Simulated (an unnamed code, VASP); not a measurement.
**Two plane-wave programs on BN**

Contents of INCAR:

```
SYSTEM = BN
PREC = Accurate
ENCUT = 600
EDIFF = 1E-6
ISMEAR = 0
SIGMA = 0.01
LREAL = .FALSE.
LASPH = .TRUE.
NELM = 120
ALGO = Normal
ISIF = 2
LWAVE = .FALSE.
LCHARG = .FALSE.
GGA = PE
NBANDS = 16
GGA_COMPAT = .FALSE.
```

File KPOINTS:

```
Automatic mesh
0
G
  7 7 4
  0 0 0
```

POSCAR

```
BN
1.0
    2.5360000000      0.0000000000      0.0000000000
   -1.2680000000      2.1962404240      0.0000000000
    0.0000000000      0.0000000000      4.1990000000
B N
2 2
Direct
    0.6666666667      0.3333333333      0.0000000000
    0.3333333333      0.6666666667      0.5000000000
    0.6666666667      0.3333333333      0.3750000000
    0.3333333333      0.6666666667      0.8750000000
```

Input for the unnamed code:

```yaml
crystal:
  lattice:
    a: 2.536
    b: 2.536
    c: 4.199
    alpha: 90.0
    beta: 90.0
    gamma: 120.0
  space_group: 186
  atoms:
    - { symbol: B, position: [0.6666666666666666, 0.3333333333333333, 0.0] }
    - { symbol: "N", position: [0.6666666666666666, 0.3333333333333333, 0.375] }
basis:
  ecutwfc: 510.0
kpoints:
  mp_grid:
    grid: [7, 7, 4]
hamiltonian:
  xc: pbe
scf:
  n_extra_bands: 14
  occupations:
    method: fixed
output:
  dos:
    de: 0.1
    projected: true
```

Alike in both runs: task single point; functional PBE; k mesh 7 × 7 × 4; no spin polarisation.

```csv
,VASP,unnamed code
version,VASP 6.6.1,unnamed code
potentials or method,"VASP PAW PBE potentials, release 64 (B, N), cutoff 600 eV","plane waves, PAW"
occupations,"gaussian, width 0.01 eV",fixed
valence electrons in the cell,16,16
```

```tsv
	VASP	unnamed code	unnamed code less VASP
gap on the k mesh at the Fermi level (eV)	5.59	5.61	+0.016
```
